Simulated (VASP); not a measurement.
Wanted: the native input for a VASP 6.6.1 run.

```yaml
Task: single point
Functional: r2SCAN
Potentials_or_basis: VASP PAW PBE potentials, release 64 (Mn_pv, O)
Cutoff: 520 eV
k_mesh: 13 × 13 × 13
Occupations: fermi-dirac, width 0.1 eV
Spin: no spin polarisation
Dipole_correction: no
Further_INCAR_settings: ALGO = Normal; EDIFF = 1e-07; NBANDS = 20
```

MnO2 (fluorite type):

```xyz
3
Lattice="0.0000 2.3176 2.3176 2.3176 0.0000 2.3176 2.3176 2.3176 0.0000" Properties=species:S:1:pos:R:3 pbc="T T T"
Mn    0.0000    0.0000    0.0000
O     1.1588    1.1588    1.1588
O     3.4764    3.4764    3.4764
```

One way to write it, as run:

POSCAR

```
MnO2
1.0
    0.0000000000      2.3175705169      2.3175705169
    2.3175705169      0.0000000000      2.3175705169
    2.3175705169      2.3175705169      0.0000000000
Mn O
1 2
Direct
    0.0000000000      0.0000000000      0.0000000000
    0.2500000000      0.2500000000      0.2500000000
    0.7500000000      0.7500000000      0.7500000000
```

INCAR.step1

```
ALGO     = Normal         # electronic algorithm
EDIFF    = 1E-4           # SCF threshold, eV
ENCUT    = 520            # plane-wave cutoff, eV
GGA      = PE             # functional
ISMEAR   = -1             # smearing method
LASPH    = T              # aspherical terms in the spheres
LCHARG   = F              # write CHGCAR
LREAL    = F              # projectors in reciprocal space
LWAVE    = T              # write WAVECAR
NBANDS   = 20             # bands
NELM     = 100            # most SCF steps
PREC     = Accurate       # precision mode
SIGMA    = 0.1            # smearing width, eV
```

INCAR.step2

```
ALGO     = Normal         # electronic algorithm
EDIFF    = 1E-7           # SCF threshold, eV
ENCUT    = 520            # plane-wave cutoff, eV
ISIF     = 2              # what is computed and relaxed
ISMEAR   = -1             # smearing method
ISTART   = 1            
LASPH    = T              # aspherical terms in the spheres
LCHARG   = F              # write CHGCAR
LMIXTAU  = T            
LREAL    = F              # projectors in reciprocal space
LWAVE    = F              # write WAVECAR
METAGGA  = R2SCAN         # meta-GGA
NBANDS   = 20             # bands
NELM     = 100            # most SCF steps
PREC     = Accurate       # precision mode
SIGMA    = 0.1            # smearing width, eV
```

KPOINTS

```
k-points
0
Gamma
  13 13 13
```

Potentials or basis: VASP PAW PBE potentials, release 64 (Mn_pv, O).

Run with:

```bash
$ cat potpaw_PBE.64/Mn_pv/POTCAR potpaw_PBE.64/O/POTCAR > POTCAR
$ cp INCAR.step1 INCAR
$ mpirun -np 1 vasp_std > vasp.out
$ cp INCAR.step2 INCAR
$ mpirun -np 1 vasp_std > vasp.out
```

Results of the run:

```
Pressure               : -9.3 GPa
Band gap on the k mesh : zero (an odd number of electrons rules out a gap without spin polarisation)
```

Caveat: the cell stands under tension; the PAW data sets were made with another functional, which shifts forces and pressure a little; an odd number of electrons without spin polarisation forces a metal; a magnetic or distorted state may lie lower; the run has no spin polarisation; semilocal functionals often make such compounds metallic where correlation or magnetic order opens a gap, which also shifts bond lengths.

Wall time 2.8 min on 1 thread of Intel Xeon 8259CL, on a shared host, peak memory 0.17 GiB.
